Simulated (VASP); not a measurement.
Here is a VASP 6.6.1 calculation.

Contents of INCAR:

```
SYSTEM = GeSO
PREC     = Accurate       ! precision mode
ENCUT    = 520            ! plane-wave cutoff, eV
EDIFF    = 1E-6           ! SCF threshold, eV
ISMEAR   = 0              ! smearing method
SIGMA    = 0.02           ! smearing width, eV
LREAL    = .False.        ! projectors in reciprocal space
LASPH    = .True.         ! aspherical terms in the spheres
NELM     = 120            ! most SCF steps
ALGO     = Normal         ! electronic algorithm
ISIF     = 2              ! what is computed and relaxed
LWAVE    = .False.        ! write WAVECAR
LCHARG   = .False.        ! write CHGCAR
LDIPOL   = .True.       
IDIPOL   = 3            
DIPOL    = 0.5 0.5 0.500
GGA      = PE             ! functional
IVDW     = 12             ! dispersion correction
NBANDS   = 20             ! bands
GGA_COMPAT= .False.      
NELMDL   = -8
```

The input KPOINTS:

```
Automatic mesh
0
Gamma
  15 15 1
  0 0 0
```

File POSCAR:

```
GeSO
1.0
    3.1078572137      0.0000000000      0.0000000000
   -1.5539286068      2.7464115290      0.0000000000
    0.0000000000      0.0000000000     32.0000000000
Ge O S
1 1 1
Direct
   -0.0029310084     -0.0058620168      0.5052413532
    0.3368562076      0.6737124152      0.5347161978
    0.6660748008      0.3321496015      0.4600424489
```

Potentials or basis: VASP PAW PBE potentials, release 64 (Ge_d, O, S).

Run with:

```console
$ cat potpaw_PBE.64/Ge_d/POTCAR potpaw_PBE.64/O/POTCAR potpaw_PBE.64/S/POTCAR > POTCAR
$ mpirun -np 1 vasp_std > vasp.out
```

**Question.** What does it give for the dispersion energy per atom?

**Answer.** -0.178 eV.

**Question.** Estimate the largest force.

**Answer.** 0.063 eV/Å.

**Question.** What does it give for the band gap on the k mesh?

**Answer.** 0.39 eV.

Forces on the atoms (eV/Å):
```
Ge   0.000  0.006 -0.062
O    0.000 -0.005  0.036
S    0.000 -0.001  0.027
```

Caveat: the cell differs from its parent crystal (strain along x -0.020, then relaxed in part); semilocal functionals underestimate gaps, and a narrow one can read as zero.

Time and hardware: the PBE+D3(BJ) single point behind this (3 atoms in its input) needed 19 min (wall time) on one MPI rank of Intel Xeon 8259CL. The host was shared, so the time is rough.
